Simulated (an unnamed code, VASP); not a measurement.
Al2Ru in VASP and in the unnamed code

```
Al Ru
1.0
    -1.58076    1.59698    4.25582
     1.54638   -1.54672    4.22454
     1.56145    1.52740   -4.23725
Al Ru
2 1
Direct
  0.63676 0.68697 0.01611
  0.31209 0.36472 0.02644
  0.00039 0.99381 0.02013
```

Change from the starting cell: all atoms moved at random (sigma 0.07 Å), cell strained at random (1 %).

Alike in both runs: task single point; functional PBEsol; k mesh 10 × 10 × 12; occupations gaussian, width 0.1 eV; no spin polarisation.

|  | VASP | unnamed code |
| --- | --- | --- |
| version | VASP 6.6.1 | unnamed code |
| potentials or method | VASP PAW PBE potentials, release 64 (Al, Ru_pv), cutoff 520 eV | scalar-relativistic, plane waves, PAW |
| valence electrons in the cell | 20 | 22 |

```csv
,VASP,unnamed code,unnamed code less VASP
gap on the k mesh at the Fermi level (eV),none,none,-
pressure (GPa),-0.4,-0.5,-0.09
"traceless stress, the component that is largest in VASP (GPa)",-4.16,-4.19,-0.025
rms of the force components (eV/Å),0.581,0.578,-0.0033
```

VASP's potentials were made for PBE, not for PBEsol. Atom by atom the forces differ by 0.004 eV/Å (rms over components). A gap of «none» marks a metal or a gap that the smearing closes. VASP's potentials hold 20 valence electrons a cell and the unnamed code's 22, so a difference there can come from the potentials and not from the codes.

Run times:

- unnamed code: 14 s of wall time on 1 thread of an Intel Xeon 6975P-C (Granite Rapids), started by `dft run input.yaml --threads 1 --pin off --max-ram 2560MiB --backend cpu --events-out ev --progress --plain --runs-dir out`.

Each time is that of a single run on a host shared with other jobs, which can slow it. A time includes anything else that the run computed. The unnamed code was a development build. These times show the scale of the cost.
